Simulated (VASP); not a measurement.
Wanted: the native input for a VASP 6.6.1 run.

* Task: single point
* Functional: LDA
* Potentials or basis: VASP PAW LDA potentials, release 64 (Al, N)
* Cutoff: 520 eV
* k mesh: 9 × 9 × 1
* Occupations: gaussian, width 0.02 eV
* Spin: no spin polarisation
* Dipole correction: yes
* Further INCAR settings: ALGO = Normal; EDIFF = 1e-06; NBANDS = 11; NELMDL = -8

The structure of AlN lies in POSCAR:

```
AlN
1.0
    2.9970000000      0.0000000000      0.0000000000
   -1.4985000000      2.5954781351      0.0000000000
    0.0000000000      0.0000000000     28.0000000000
Al N
1 1
Direct
    0.3333333333      0.6666666667      0.5153035714
    0.6666666667      0.3333333333      0.4846964286
```

The input as run:

INCAR

```
SYSTEM = AlN
  PREC = Accurate
  ENCUT = 520
  EDIFF = 1E-6
  ISMEAR = 0
  SIGMA = 0.02
  LREAL = .FALSE.
  LASPH = .TRUE.
  NELM = 120
  ALGO = Normal
  ISIF = 2
  LWAVE = .FALSE.
  LCHARG = .FALSE.
  LDIPOL = .TRUE.
  IDIPOL = 3
  DIPOL = 0.5 0.5 0.500
  GGA = CA
  NBANDS = 11
  GGA_COMPAT = .FALSE.
  NELMDL = -8
```

KPOINTS

```
regular mesh
0
G
  9 9 1
  0 0 0
```

Potentials or basis: VASP PAW LDA potentials, release 64 (Al, N).

The run is started by

```sh
$ cat potpaw_LDA.64/Al/POTCAR potpaw_LDA.64/N/POTCAR > POTCAR
$ mpirun -np 1 vasp_std > vasp.out
```

Results of the run:

* Largest force: 5.419 eV/Å
* Band gap on the k mesh: zero (filled and empty bands touch)

Wall time 38 s on 1 thread of Intel Xeon 8481C (shared host), peak memory 0.26 GiB.
